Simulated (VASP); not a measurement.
# Ba3TaO (Pm-3m) in VASP: single point with PBEsol

Aim: the single point of Ba3TaO with PBEsol.

Everything below comes from runs of VASP 6.6.1. Logs are shortened: lines on timing, memory, paths and dates and some standing lists are left out, and cuts for length are marked.

## Step 1: The cell of the first run

It takes space group Pm-3m (No. 221, cubic). The conventional cell has a = 5.280 Å, b = 5.280 Å, c = 5.280 Å, α = 90.00°, β = 90.00°, γ = 90.00°. Within 4.9 Å of Ta (site symmetry m-3m) lie 12 Ba at 3.73 Å and 8 O at 4.57 Å. Within 3.5 Å of Ba (site symmetry 4/mmm) lie 2 O at 2.64 Å. O (site symmetry m-3m) has 6 Ba at 2.64 Å within 3.5 Å.

## Step 2: Single point, PBEsol

Contents of POSCAR:

```
Ba3TaO
1.0
    5.2804870000      0.0000000000      0.0000000000
    0.0000000000      5.2804870000      0.0000000000
    0.0000000000      0.0000000000      5.2804870000
Ta Ba O
1 3 1
Direct
    0.0000000000      0.0000000000      0.0000000000
    0.0000000000      0.5000000000      0.5000000000
    0.5000000000      0.0000000000      0.5000000000
    0.5000000000      0.5000000000      0.0000000000
    0.5000000000      0.5000000000      0.5000000000
```

Contents of INCAR.step1:

```
SYSTEM = Ba3TaO
PREC = Accurate ; ENCUT = 520
EDIFF = 1E-6 ; ISMEAR = -1
SIGMA = 0.1 ; LREAL = .False.
LASPH = .True. ; NELM = 120
ALGO = Normal ; ISIF = 2
LWAVE = .False. ; LCHARG = .True.
LMAXMIX = 4 ; GGA = PS
NBANDS = 32 ; GGA_COMPAT = .False.
NEDOS = 2001 ; LORBIT = 11
```

Contents of KPOINTS.step1:

```
regular mesh
0
Gamma
  7 7 7
  0 0 0
```

Contents of INCAR.step2:

```
SYSTEM = Ba3TaO
PREC = Accurate ; ENCUT = 520
EDIFF = 1E-6 ; ISMEAR = -5
SIGMA = 0.1 ; LREAL = .False.
LASPH = .True. ; NELM = 120
ALGO = Normal ; ISIF = 2
LWAVE = .False. ; LCHARG = .False.
LMAXMIX = 4 ; GGA = PS
LORBIT = 11 ; NBANDS = 32
NEDOS = 2001 ; ICHARG = 11
GGA_COMPAT = .False.
```

Contents of KPOINTS.step2:

```
regular mesh
0
Gamma
  11 11 11
  0 0 0
```

Potentials or basis: VASP PAW PBE potentials, release 64 (Ta_pv, Ba_sv, O).

The run is started by

```bash
$ cat potpaw_PBE.64/Ta_pv/POTCAR potpaw_PBE.64/Ba_sv/POTCAR potpaw_PBE.64/O/POTCAR > POTCAR
$ cp INCAR.step1 INCAR
$ cp KPOINTS.step1 KPOINTS
$ mpirun -np 1 vasp_std > vasp.out
$ cp INCAR.step2 INCAR
$ cp KPOINTS.step2 KPOINTS
$ mpirun -np 1 vasp_std > vasp.out
```

OUTCAR:

```text
SYSTEM = Ba3TaO
   PREC = Accurate
   ENCUT = 520
   EDIFF = 1E-6
   ISMEAR = -5
   LREAL = .False.
   LASPH = .True.
   NELM = 120
   ISIF = 2
   GGA = PS
   LORBIT = 11
   ICHARG = 11

 ion  position               nearest neighbor table
   1  0.000  0.000  0.000-   2 3.73   3 3.73   4 3.73   2 3.73   3 3.73   2 3.73   4 3.73   2 3.73
                             3 3.73   4 3.73   3 3.73   4 3.73
   2  0.000  0.500  0.500-   5 2.64   5 2.64   4 3.73   1 3.73   1 3.73   4 3.73   1 3.73   3 3.73
                             1 3.73   3 3.73   4 3.73   3 3.73   4 3.73   3 3.73
   3  0.500  0.000  0.500-   5 2.64   5 2.64   4 3.73   1 3.73   1 3.73   4 3.73   2 3.73   4 3.73
                             2 3.73   4 3.73   1 3.73   2 3.73   1 3.73   2 3.73
   4  0.500  0.500  0.000-   5 2.64   5 2.64   3 3.73   1 3.73   2 3.73   3 3.73   2 3.73   1 3.73
                             3 3.73   3 3.73   1 3.73   2 3.73   2 3.73   1 3.73
   5  0.500  0.500  0.500-   2 2.64   3 2.64   4 2.64   4 2.64   3 2.64   2 2.64

  LATTYP: Found a simple cubic cell.
 ALAT       =     5.2804870000

  Lattice vectors:

 A1 = (   5.2804870000,   0.0000000000,   0.0000000000)
 A2 = (   0.0000000000,   5.2804870000,   0.0000000000)
 A3 = (   0.0000000000,   0.0000000000,   5.2804870000)

Analysis of symmetry for initial positions (statically):
=====================================================================
 Subroutine PRICEL returns:
 Original cell was already a primitive cell.

 Routine SETGRP: Setting up the symmetry group for a
 simple cubic supercell.

 Subroutine GETGRP returns: Found 48 space group operations
 (whereof 48 operations were pure point group operations)
 out of a pool of 48 trial point group operations.

The static configuration has the point symmetry O_h .

Analysis of symmetry for dynamics (positions and initial velocities):
=====================================================================
 Subroutine PRICEL returns:
 Original cell was already a primitive cell.

 Routine SETGRP: Setting up the symmetry group for a
 simple cubic supercell.

 Subroutine GETGRP returns: Found 48 space group operations
 (whereof 48 operations were pure point group operations)
 out of a pool of 48 trial point group operations.

The dynamic configuration has the point symmetry O_h .

 Subroutine INISYM returns: Found 48 space group operations
 (whereof 48 operations are pure point group operations),
 and found     1 'primitive' translations

----------------------------------------------------------------------------------------

                                     Primitive cell

  volume of cell :     147.2387

  direct lattice vectors                    reciprocal lattice vectors
     5.280487000  0.000000000  0.000000000     0.189376472  0.000000000  0.000000000
     0.000000000  5.280487000  0.000000000     0.000000000  0.189376472  0.000000000
     0.000000000  0.000000000  5.280487000     0.000000000  0.000000000  0.189376472

  length of vectors
     5.280487000  5.280487000  5.280487000     0.189376472  0.189376472  0.189376472

  position of ions in fractional coordinates (direct lattice)
     0.000000000  0.000000000  0.000000000
     0.000000000  0.500000000  0.500000000
     0.500000000  0.000000000  0.500000000
     0.500000000  0.500000000  0.000000000
     0.500000000  0.500000000  0.500000000

  ion indices of the primitive-cell ions
   primitive index   ion index
                 1           1
                 2           2
                 3           3
                 4           4
                 5           5

----------------------------------------------------------------------------------------

 KPOINTS: regular mesh

Automatic generation of k-mesh.
 Grid dimensions read from file:
 generate k-points for:   11   11   11

 Generating k-lattice:

  Cartesian coordinates                     Fractional coordinates (reciprocal lattice)
     0.017216043  0.000000000  0.000000000     0.090909091  0.000000000  0.000000000
     0.000000000  0.017216043  0.000000000     0.000000000  0.090909091  0.000000000
     0.000000000  0.000000000  0.017216043     0.000000000  0.000000000  0.090909091

  Length of vectors
     0.017216043  0.017216043  0.017216043

  Shift w.r.t. Gamma in fractional coordinates (k-lattice)
     0.000000000  0.000000000  0.000000000

 TETIRR: Found    651 inequivalent tetrahedra from     7986

 Subroutine IBZKPT returns following result:
 ===========================================

 Found     56 irreducible k-points:

 Following reciprocal coordinates:
            Coordinates               Weight
  0.000000  0.000000  0.000000      1.000000
  0.090909  0.000000  0.000000      6.000000
  0.181818  0.000000  0.000000      6.000000
  0.272727  0.000000  0.000000      6.000000
  0.363636  0.000000  0.000000      6.000000
  0.454545  0.000000  0.000000      6.000000
[... 16 lines left out ...]
  0.181818  0.090909  0.090909     24.000000
  0.272727  0.090909  0.090909     24.000000
 [... further k-points ...]
   k-points           NKPTS =     56   k-points in BZ     NKDIM =     56   number of bands    NBANDS=     32
   number of dos      NEDOS =   2001   number of ions     NIONS =      5
   total plane-waves  NPLWV =  64000
   dimension x,y,z NGX =    40 NGY =   40 NGZ =   40
   dimension x,y,z NGXF=    80 NGYF=   80 NGZF=   80
   ions per type =               1   3   1
   NGX,Y,Z   is equivalent  to a cutoff of  12.59, 12.59, 12.59 a.u.
   NGXF,Y,Z  is equivalent  to a cutoff of  25.19, 25.19, 25.19 a.u.
 SYSTEM =  Ba3TaO
   PREC   = accura    normal or accurate (medium, high low for compatibility)
   ISTART =      0    job   : 0-new  1-cont  2-samecut
   ICHARG =     11    charge: 1-file 2-atom 10-const
   ISPIN  =      1    spin polarized calculation?
   LNONCOLLINEAR =      F non collinear calculations
   LSORBIT =      F    spin-orbit coupling
   LASPH  =      T    aspherical Exc in radial PAW
   ENCUT  =  520.0 eV  38.22 Ry    6.18 a.u.   9.82  9.82  9.82*2*pi/ulx,y,z
   NELM   =    120;   NELMIN=  2; NELMDL=  0     # of ELM steps
   EDIFF  = 0.1E-05   stopping-criterion for ELM
   LREAL  =      F    real-space projection
   EDIFFG = 0.1E-04   stopping-criterion for IOM
   NSW    =      0    number of steps for IOM
   IBRION =     -1    ionic relax: 0-MD 1-quasi-New 2-CG
   NFREE  =      0    steps in history (QN), initial steepest desc. (CG)
   ISIF   =      2    stress and relaxation
   ISYM   =      2    0-nonsym 1-usesym 2-fastsym
   POTIM  = 0.5000    time-step for ionic-motion
   TEBEG  =    0.0;   TEEND  =   0.0 temperature during run
   PSTRESS=    0.0 pullay stress
   NELECT =      47.0000    total number of electrons
   NUPDOWN=      -1.0000    fix difference up-down
   EMIN   =  10.00;   EMAX   =-10.00  energy-range for DOS
   EFERMI =   0.00;   METHOD = LEGACY
   ISMEAR =    -5;   SIGMA  =   0.10  broadening in eV -4-tet -1-fermi 0-gaus
   EFERMI_NEDOS =   21; number of points for ismear=-14 and -15
   IALGO  =     38    algorithm
   IMIX   =      4    mixing-type and parameters
     AMIX     =   0.40;   BMIX     =  1.00
     AMIX_MAG =   1.60;   BMIX_MAG =  1.00
  volume/ion in A,a.u.               =      29.45       198.72
  Fermi-wavevector in a.u.,A,eV,Ry     =   1.118837  2.114295 17.031721  1.251796
  Thomas-Fermi vector in A             =   2.255471
   LORBIT       =     11    0 simple, 1 ext, 2 COOP (PROOUT), +10 PAW based schemes
   GGA     = PS    functional components
   LHFCALC =     F    Hartree Fock is set to
   AEXX    =    0.0000 exact exchange contribution
   IVDW    =     0    specifies the selected vdW correction
   LEPSILON=     F    determine dielectric tensor
   LRPA    =     F    only Hartree local field effects (RPA)
 non-spin polarized calculation
 Fermi weights with tetrahedron method with Bloechl corrections
  energy-cutoff  :      520.00
  volume of cell :      147.24
 maximum number of plane-waves:      3979
 NGX is ok and might be reduce to    40

 number of electron      46.9999989 magnetization

 Free energy of the ion-electron system (eV)
  ---------------------------------------------------
  ext. energy  EPLUGINS =         0.00000000
  ---------------------------------------------------
  free energy    TOTEN  =       -25.04219568 eV

  energy without entropy =      -25.04219568  energy(sigma->0) =      -25.04219568

 E-fermi :   3.1067     XC(G=0):  -9.7120

 val. band max:        3.0993168967   @ k =   0.4545   0.4545   0.0909
 cond. band min:       3.0760471330   @ k =   0.3636   0.3636   0.0000
 fundamental gap:     -0.0232697636
 Fermi energy:         3.1066597889

 k-point     1 :       0.0000    0.0000    0.0000
  band No.  band energies     occupation
      1     -31.6015      2.00000
      2     -31.6015      2.00000
      3     -31.6015      2.00000
      4     -24.5271      2.00000
      5     -24.1341      2.00000
      6     -24.1341      2.00000
[... 24 lines left out ...]
     31       6.6377      0.00000
     32       6.6377      0.00000

 k-point     2 :       0.0909    0.0000    0.0000
  band No.  band energies     occupation
      1     -31.6015      2.00000
      2     -31.6015      2.00000
      3     -31.6015      2.00000
      4     -24.5201      2.00000
      5     -24.1409      2.00000
      6     -24.1340      2.00000
[... 24 lines left out ...]
     31       6.4762      0.00000
     32       6.4766      0.00000
[... 733 lines left out ...]
     31       5.7757      0.00000
     32       6.7900      0.00000

 k-point    24 :       0.2727    0.0909    0.0909
  band No.  band energies     occupation
      1     -31.6019      2.00000
      2     -31.6015      2.00000
      3     -31.6015      2.00000
      4     -24.4563      2.00000
      5     -24.1914      2.00000
      6     -24.1429      2.00000
[... 24 lines left out ...]
     31       5.9695      0.00000
     32       6.5756      0.00000

 [... further k-points ...]

------------------------ aborting loop because EDIFF is reached ----------------------------------------

  FORCE on cell =-STRESS in cart. coord.  units (eV):
  Direction    XX          YY          ZZ          XY          YZ          ZX
  --------------------------------------------------------------------------------------
  -------------------------------------------------------------------------------------
  Total        0.2817187      0.2817187      0.2817187     -0.0000000     -0.0000000      0.0000000
  in kB        3.0655211      3.0655211      3.0655211     -0.0000000     -0.0000000      0.0000000
  external PRESSURE =       3.0655211 kB  Pullay stress =       0.0000000 kB

 VOLUME and BASIS-vectors are now :
 -----------------------------------------------------------------------------
  energy-cutoff  :      520.00
  volume of cell :      147.24
      direct lattice vectors                 reciprocal lattice vectors
     5.280487000  0.000000000  0.000000000     0.189376472  0.000000000  0.000000000
     0.000000000  5.280487000  0.000000000     0.000000000  0.189376472  0.000000000
     0.000000000  0.000000000  5.280487000     0.000000000  0.000000000  0.189376472

 POSITION                                       TOTAL-FORCE (eV/Angst)
 -----------------------------------------------------------------------------------
      0.00000      0.00000      0.00000         0.000000      0.000000      0.000000
      0.00000      2.64024      2.64024         0.000000      0.000000      0.000000
      2.64024      0.00000      2.64024         0.000000      0.000000      0.000000
      2.64024      2.64024      0.00000         0.000000      0.000000      0.000000
      2.64024      2.64024      2.64024         0.000000      0.000000      0.000000
 -----------------------------------------------------------------------------------
    total drift:                               -0.000000      0.000000     -0.000000

  FREE ENERGIE OF THE ION-ELECTRON SYSTEM (eV)
  ---------------------------------------------------
  free  energy   TOTEN  =       -25.0421956762 eV

  energy  without entropy=      -25.0421956762  energy(sigma->0) =      -25.04219568

 total charge

# of ion       s       p       d       tot
------------------------------------------
    1        0.397   5.976   2.207   8.581
    2        2.046   5.528   0.488   8.062
    3        2.046   5.528   0.488   8.062
    4        2.046   5.528   0.488   8.062
    5        1.560   3.410   0.000   4.970
--------------------------------------------------
tot          8.097  25.970   3.671  37.737
```

It took 3.3 min on 1 thread of Intel Xeon (Emerald Rapids), shared host; peak memory 0.41 GiB.

What came out:

| Item | Value |
| --- | --- |
| Valence electrons inside the program's atomic spheres | Ta 8.58; Ba 8.06; O 4.97 |

Caveat: the PAW data sets were made with another functional, which shifts forces and pressure a little; spin-orbit coupling is left out, which moves the levels of the heavy elements.
